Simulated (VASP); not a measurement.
Here is a VASP 6.6.1 calculation.

File INCAR:

```
SYSTEM = NbRh2
  ALGO = Normal
  EDIFF = 1E-5
  ENCUT = 340
  GGA_COMPAT = .False.
  ISIF = 2
  ISMEAR = 1
  ISYM = 0
  LASPH = .True.
  LCHARG = .False.
  LMIXTAU = .True.
  LREAL = .False.
  LWAVE = .False.
  METAGGA = R2SCAN
  NELM = 120
  NSIM = 4
  PREC = Normal
  SIGMA = 0.1
```

Contents of KPOINTS:

```
k-points
0
Gamma
  1 1 1
```

The input POSCAR:

```
NbRh2
1.0
    9.6578700000      0.0000000000      0.0000000000
    0.0000000000      5.7066800000      0.0000000000
   -1.7891410000      0.0000000000      6.7547910000
Rh Nb
16 8
Direct
    0.3633550000      0.2552380000      0.6608240000
    0.3648110000      0.7512130000      0.6592320000
    0.8633290000      0.2493590000      0.6606390000
    0.8642730000      0.7510580000      0.6617860000
    0.0074880000     -0.0022300000      0.0098040000
    0.0043190000      0.4889950000      0.0053220000
    0.5086310000      0.0026970000      0.0091710000
    0.5040350000      0.5001010000      0.0080080000
    0.1093360000      0.0009100000      0.6650310000
    0.1059440000      0.5030610000      0.6714990000
    0.6035800000      0.0063670000      0.6647390000
    0.6069830000      0.5061550000      0.6627580000
    0.3798920000     -0.0040400000      0.3259410000
    0.3809230000      0.5052140000      0.3284250000
    0.8804460000      0.0003090000      0.3342910000
    0.8809980000      0.4940800000      0.3291810000
    0.2592180000      0.2459330000      0.9912270000
    0.2576930000      0.7442260000      0.9849830000
    0.7606520000      0.2451120000      0.9953530000
    0.7634760000      0.7457890000      0.9826280000
    0.1348670000      0.2450720000      0.3407400000
    0.1324680000      0.7450870000      0.3386270000
    0.6297550000      0.2548220000      0.3540180000
    0.6346410000      0.7557700000      0.3510850000
```

Potentials or basis: VASP PAW PBE potentials, release 64 (Rh_pv, Nb_sv).

The run is started by

```console
$ cat potpaw_PBE.64/Rh_pv/POTCAR potpaw_PBE.64/Nb_sv/POTCAR > POTCAR
$ mpirun -np 8 vasp_std > vasp.out
```

Problem. Estimate the pressure.

Solution. -7.5 GPa.

Problem. What does it give for the largest force?

Solution. 1.582 eV/Å.

Stress tensor (GPa, compression positive):
```
 -5.71  -0.28   5.76
 -0.28 -24.41   0.05
  5.76   0.05   7.50
```

Caveat: the k points lie up to 1.10 Å⁻¹ apart, too coarse for converged energies, forces and pressures; the cell differs from its parent crystal (atoms moved at random); the cutoff is under 1.25 times the usual one of these potentials, so pressure, stress and relaxed cells hold a basis-set (Pulay) error; the PAW data sets were made with another functional, which shifts forces and pressure a little.

The r2SCAN single point behind this (24 atoms in its input) needed 55 s of wall time on 8 MPI ranks of Intel Xeon Platinum 8488C (Sapphire Rapids). The host was shared with other jobs, which can slow a run.
